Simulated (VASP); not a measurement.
# ScAl: relaxation of cell and atoms with PBE

Crystal: ScAl.

```
Sc Al
1.0
     0.00000    2.82699    2.82699
     2.82699    0.00000    2.82699
     2.82699    2.82699    0.00000
Sc Al
1 1
Direct
  0.50000 0.50000 0.50000
  0.00000 0.00000 0.00000
```

The cell was generated, and may not be a known phase.

```
Program                : VASP 6.6.1
Task                   : relaxation of cell and atoms
Functional             : PBE
Potentials or basis    : VASP PAW PBE potentials, release 64 (Sc_sv, Al)
Cutoff                 : 600 eV
k mesh                 : 18 × 18 × 18
Occupations            : gaussian, width 0.1 eV
Spin                   : no spin polarisation
Dipole correction      : no
Further INCAR settings : ALGO = Fast; EDIFF = 1e-06; IBRION = 2; EDIFFG = -0.01; NSW = 100; ISIF = 3
```

The relaxed volume is 22.71 Å³/atom and the relaxed cell is a = 4.005 Å, b = 4.005 Å, c = 4.005 Å, α = 60.00°, β = 60.00°, γ = 60.00°. The space group after relaxing (to 0.1 Å) is Fm-3m (No. 225), the energy gained by relaxing is 0.1 meV/atom and the ionic steps are 2. The pressure after relaxing is 0.0 GPa and the band gap on the k mesh is zero (bands 7 and 8 overlap by 1.61 eV).

The path:
```
step  energy change (eV)  largest force (eV/Å)  pressure (GPa)  volume (Å³)
   1              0.0000                0.0000            0.25        45.19
   2             -0.0001                0.0000           -0.02        45.42
```

Final structure:
```
Sc Al
1.0
     0.00000    2.83188    2.83188
     2.83188    0.00000    2.83188
     2.83188    2.83188    0.00000
Sc Al
1 1
Direct
  0.50000 0.50000 0.50000
  0.00000 0.00000 0.00000
```

Levels at points of the mesh, in eV from the Fermi level:
```csv
k point,band 4,band 5,band 6,band 7,band 8,band 9,band 10,band 11
"(0.00, 0.00, 0.00)",-28.03,-7.28,1.05,1.05,1.05,1.43,1.43,4.34
"(0.50, 0.00, 0.00)",-28.04,-4.41,-3.29,-0.14,-0.14,2.54,2.54,3.05
"(0.50, 0.50, 0.00)",-28.05,-4.41,-2.00,-0.41,1.48,1.48,2.04,2.99
```

It took 3.3 min on 1 thread of Oxide Virtual Turin-like Processor (shared host), peak memory 0.26 GiB.
